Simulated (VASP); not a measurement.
# Zn (P-1) in VASP: further runs, part 2 of 2

VASP 6.6.1. The steps go on from the part before.

## 3. Electric field gradients, PBEsol (equal xy, yz and zx shear strains of -1 %)

INCAR

```
SYSTEM = Zn
ALGO = Normal
EDIFF = 1E-8
ENCUT = 520
GGA = PS
ISIF = 2
ISMEAR = -1
LASPH = .True.
LCHARG = .False.
LEFG = .True.
LREAL = .False.
LWAVE = .False.
NBANDS = 19
NELM = 80
PREC = Accurate
SIGMA = 0.03
```

KPOINTS

```
k-points
0
Gamma
  18 18 8
  0 0 0
```

POSCAR

```
Zn
1.0
    2.6647980532     -0.0133239903     -0.0133239903
   -1.3439379406      2.3144448051     -0.0048769189
   -0.0247335000     -0.0247335000      4.9467000000
Zn
2
Direct
    0.3333333333      0.6666666667      0.2500000000
    0.6666666667      0.3333333333      0.7500000000
```

Potentials or basis: VASP PAW PBE potentials, release 64 (Zn).

Started as:

```bash
$ cat potpaw_PBE.64/Zn/POTCAR > POTCAR
$ mpirun -np 1 vasp_std > vasp.out
```

OUTCAR:

```text
SYSTEM = Zn
   EDIFF = 1E-8
   ENCUT = 520
   GGA = PS
   ISIF = 2
   ISMEAR = -1
   LASPH = .True.
   LREAL = .False.
   NELM = 80
   PREC = Accurate

 ion  position               nearest neighbor table
   1  0.333  0.667  0.250-   2 2.89   2 2.90   2 2.91   2 2.92   2 2.93   2 2.93
   2  0.667  0.333  0.750-   1 2.89   1 2.90   1 2.91   1 2.92   1 2.93   1 2.93

  LATTYP: Found a triclinic cell.
 ALAT       =     2.6533299294
 B/A-ratio  =     1.0043472705
 C/A-ratio  =     1.8643831704
 COS(alpha) =     0.0099745013
 COS(beta)  =     0.0136846555
 COS(gamma) =     0.4934979113

  Lattice vectors:

 A1 = (   1.3208601126,   2.3011208148,  -0.0182009092)
 A2 = (   2.6647980532,  -0.0133239903,  -0.0133239903)
 A3 = (   0.0247335000,   0.0247335000,  -4.9467000000)

Analysis of symmetry for initial positions (statically):
=====================================================================
 Subroutine PRICEL returns:
 Original cell was already a primitive cell.
[... 720 lines left out ...]
      direct lattice vectors                 reciprocal lattice vectors
     2.664798053 -0.013323990 -0.013323990     0.376370606  0.218554896  0.002974628
    -1.343937941  2.314444805 -0.004876919     0.002177578  0.433338115  0.002177578
    -0.024733500 -0.024733500  4.946700000     0.001015905  0.001015905  0.202165131

 POSITION                                       TOTAL-FORCE (eV/Angst)
 -----------------------------------------------------------------------------------
     -0.01388      1.53234      1.22898        -0.003863      0.000417      0.000135
      1.31000      0.74405      3.69952         0.003863     -0.000417     -0.000135
 -----------------------------------------------------------------------------------
    total drift:                                0.000000     -0.000000      0.000000

  FREE ENERGIE OF THE ION-ELECTRON SYSTEM (eV)
  ---------------------------------------------------
  free  energy   TOTEN  =        -3.1385624878 eV

  energy  without entropy=       -3.1370566886  energy(sigma->0) =       -3.13780959

 Electric field gradients (V/A^2)
---------------------------------------------------------------------
 ion       V_xx      V_yy      V_zz      V_xy      V_xz      V_yz
---------------------------------------------------------------------
   1     -17.566   -17.684    35.250    -1.713    -0.651    -0.682
   2     -17.566   -17.684    35.250    -1.713    -0.651    -0.682
---------------------------------------------------------------------

 Electric field gradients after diagonalization (V/A^2)
 (convention: |V_zz| > |V_xx| > |V_yy|)
----------------------------------------------------------------------
 ion       V_xx      V_yy      V_zz     asymmetry (V_yy - V_xx)/ V_zz
----------------------------------------------------------------------
   1     -19.356   -15.911    35.267       0.098
   2     -19.356   -15.911    35.267       0.098
----------------------------------------------------------------------

           NMR quadrupolar parameters

 Cq : quadrupolar parameter    Cq=e*Q*V_zz/h
 eta: asymmetry parameters     (V_yy - V_xx)/ V_zz
 Q  : nuclear electric quadrupole moment in mb (millibarn)
----------------------------------------------------------------------
 ion       Cq(MHz)       eta       Q (mb)
----------------------------------------------------------------------
   1       0.085       0.098       1.000
   2       0.085       0.098       1.000
----------------------------------------------------------------------
```

Wall time 9.9 min (1 thread of Oxide Virtual Turin-like, shared host); peak memory 0.61 GiB.

Results:

```yaml
Free_energy: -3.1386 eV
Pressure: -5.0 GPa
Largest_force: 0.004 eV/Å
Band_gap_on_the_k_mesh: zero (bands 12 and 13 overlap by 4.68 eV)
Largest_electric_field_gradient_by_atom: Zn +35.3 V/Å²
```

Forces in eV/Å, atoms in the order of the input:
```
Zn  -0.004  0.000  0.000
Zn   0.004  0.000  0.000
```

Stress tensor (GPa, compression positive):
```
-5.62  0.31  0.30
 0.31 -5.59  0.33
 0.30  0.33 -3.81
```

Electric field gradients, principal values (V/Å²):
| atom | least | middle | greatest (by size) |
| --- | --- | --- | --- |
| 1 Zn | -15.911 | -19.356 | 35.267 |
| 2 Zn | -15.911 | -19.356 | 35.267 |

Caveat: the cell differs from its parent crystal (equal xy, yz and zx shear strains of -1 %); the cell stands under tension; without QUAD_EFG the Cq values of the log hold for a quadrupole moment of 1 mb, not for the nuclei; the PAW data sets were made with another functional, which shifts forces and pressure a little.

## 4. Electric field gradients, PBEsol (equal xy, yz and zx shear strains of +1 %)

INCAR

```
PREC     = Accurate       # precision mode
ENCUT    = 520            # plane-wave cutoff, eV
EDIFF    = 1E-8           # SCF threshold, eV
ISMEAR   = -1             # smearing method
SIGMA    = 0.03           # smearing width, eV
LREAL    = False          # projectors in reciprocal space
LASPH    = True           # aspherical terms in the spheres
NELM     = 100            # most SCF steps
ALGO     = Normal         # electronic algorithm
ISIF     = 2              # what is computed and relaxed
LWAVE    = False          # write WAVECAR
LCHARG   = False          # write CHGCAR
GGA      = PS             # functional
LEFG     = True         
NBANDS   = 19             # bands
```

KPOINTS

```
Automatic mesh
0
Gamma
  18 18 8
```

POSCAR

```
Zn
1.0
    2.6647980532      0.0133239903      0.0133239903
   -1.3208601126      2.3011208149      0.0048769189
    0.0247335000      0.0247335000      4.9467000000
Zn
2
Direct
    0.3333333333      0.6666666667      0.2500000000
    0.6666666667      0.3333333333      0.7500000000
```

Potentials or basis: VASP PAW PBE potentials, release 64 (Zn).

Started as:

```bash
$ cat potpaw_PBE.64/Zn/POTCAR > POTCAR
$ mpirun -np 1 vasp_std > vasp.out
```

OUTCAR:

```text
PREC = Accurate
   ENCUT = 520
   EDIFF = 1E-8
   ISMEAR = -1
   LREAL = False
   LASPH = True
   NELM = 100
   ISIF = 2
   GGA = PS

 ion  position               nearest neighbor table
   1  0.333  0.667  0.250-   2 2.90   2 2.90   2 2.90   2 2.91   2 2.93   2 2.93
   2  0.667  0.333  0.750-   1 2.90   1 2.90   1 2.90   1 2.91   1 2.93   1 2.93

  LATTYP: Found a triclinic cell.
 ALAT       =     2.6764071472
 B/A-ratio  =     0.9913558883
 C/A-ratio  =     1.8483075982
 COS(alpha) =     0.0036852528
 COS(beta)  =     0.0136346634
 COS(gamma) =     0.5000188431

  Lattice vectors:

 A1 = (   1.3439379406,   2.3144448052,   0.0182009092)
 A2 = (  -1.3208601126,   2.3011208149,   0.0048769189)
 A3 = (   0.0247335000,   0.0247335000,   4.9467000000)

Analysis of symmetry for initial positions (statically):
=====================================================================
 Subroutine PRICEL returns:
 Original cell was already a primitive cell.

[... 719 lines left out ...]
      direct lattice vectors                 reciprocal lattice vectors
     2.664798053  0.013323990  0.013323990     0.374203674  0.214801877 -0.002945028
    -1.320860113  2.301120815  0.004876919    -0.002155910  0.433337899 -0.002155910
     0.024733500  0.024733500  4.946700000    -0.001005796 -0.001005796  0.202165030

 POSITION                                       TOTAL-FORCE (eV/Angst)
 -----------------------------------------------------------------------------------
      0.01388      1.54471      1.24437         0.005728      0.000891      0.000139
      1.35480      0.79447      3.72053        -0.005728     -0.000891     -0.000139
 -----------------------------------------------------------------------------------
    total drift:                                0.000000     -0.000000      0.000000

  FREE ENERGIE OF THE ION-ELECTRON SYSTEM (eV)
  ---------------------------------------------------
  free  energy   TOTEN  =        -3.1388620433 eV

  energy  without entropy=       -3.1374692390  energy(sigma->0) =       -3.13816564

 Electric field gradients (V/A^2)
---------------------------------------------------------------------
 ion       V_xx      V_yy      V_zz      V_xy      V_xz      V_yz
---------------------------------------------------------------------
   1     -17.495   -17.672    35.167     1.462     0.419     0.393
   2     -17.495   -17.672    35.167     1.462     0.419     0.393
---------------------------------------------------------------------

 Electric field gradients after diagonalization (V/A^2)
 (convention: |V_zz| > |V_xx| > |V_yy|)
----------------------------------------------------------------------
 ion       V_xx      V_yy      V_zz     asymmetry (V_yy - V_xx)/ V_zz
----------------------------------------------------------------------
   1     -19.048   -16.125    35.173       0.083
   2     -19.048   -16.125    35.173       0.083
----------------------------------------------------------------------

           NMR quadrupolar parameters

 Cq : quadrupolar parameter    Cq=e*Q*V_zz/h
 eta: asymmetry parameters     (V_yy - V_xx)/ V_zz
 Q  : nuclear electric quadrupole moment in mb (millibarn)
----------------------------------------------------------------------
 ion       Cq(MHz)       eta       Q (mb)
----------------------------------------------------------------------
   1       0.085       0.083       1.000
   2       0.085       0.083       1.000
----------------------------------------------------------------------
```

Wall time 8.9 min (1 thread of Oxide Virtual Turin-like, shared host); peak memory 0.62 GiB.

Results:

```yaml
Free_energy: -3.1389 eV
Pressure: -5.0 GPa
Largest_force: 0.006 eV/Å
Band_gap_on_the_k_mesh: zero (bands 12 and 13 overlap by 4.68 eV)
Largest_electric_field_gradient_by_atom: Zn +35.2 V/Å²
```

Forces in eV/Å, atoms in the order of the input:
```
Zn   0.006  0.001  0.000
Zn  -0.006 -0.001  0.000
```

Levels at points of the mesh, in eV from the Fermi level:
| k point | band 10 | band 11 | band 12 | band 13 | band 14 | band 15 |
| --- | --- | --- | --- | --- | --- | --- |
| (0.00, 0.00, 0.00) | -7.20 | -7.19 | -3.78 | -3.17 | 13.47 | 17.07 |
| (0.50, 0.00, 0.00) | -7.00 | -3.03 | -2.37 | 2.38 | 3.36 | 3.84 |
| (0.00, 0.50, 0.00) | -7.00 | -2.98 | -2.31 | 2.46 | 3.41 | 3.93 |
| (0.50, 0.50, 0.00) | -6.99 | -2.94 | -2.24 | 2.53 | 3.47 | 4.02 |
| (0.00, 0.00, 0.50) | -7.29 | -7.27 | -7.27 | 4.45 | 4.45 | 18.27 |
| (0.50, 0.00, 0.50) | -7.01 | -2.13 | -1.99 | -0.22 | 0.01 | 9.65 |
| (0.00, 0.50, 0.50) | -7.00 | -2.06 | -1.96 | -0.11 | 0.06 | 9.78 |
| (0.50, 0.50, 0.50) | -7.00 | -1.98 | -1.95 | 0.03 | 0.09 | 9.97 |

Electric field gradients, principal values (V/Å²):
```csv
atom,least,middle,greatest (by size)
1 Zn,-16.125,-19.048,35.173
2 Zn,-16.125,-19.048,35.173
```

Caveat: the cell differs from its parent crystal (equal xy, yz and zx shear strains of +1 %); the cell stands under tension; without QUAD_EFG the Cq values of the log hold for a quadrupole moment of 1 mb, not for the nuclei; the PAW data sets were made with another functional, which shifts forces and pressure a little.

## 5. The runs side by side

```csv
cell,gap on the mesh (eV),pressure (GPa),largest force (eV/Å)
"a = 2.665, b = 2.642, c = 4.947 Å, angles 89.6, 88.8, 119.1°, 2 atoms",none,-4.9,0.01
"a = 2.665, b = 2.676, c = 4.947 Å, angles 90.2, 90.6, 120.4°, 2 atoms",none,-5.0,-
"a = 2.665, b = 2.653, c = 4.947 Å, angles 89.8, 89.4, 119.6°, 2 atoms",none,-5.0,0.01
```

Alike in all rows: task electric field gradients; level PBEsol; potentials or basis VASP PAW PBE potentials, release 64 (Zn); no spin polarisation; k mesh 18 × 18 × 8; cutoff (eV) 520; smearing fermi-dirac 0.03 eV.

Caveats: the cell stands under tension; the PAW data sets were made with another functional, which shifts forces and pressure a little.

Absolute energies hang on the potentials; compare differences alone.
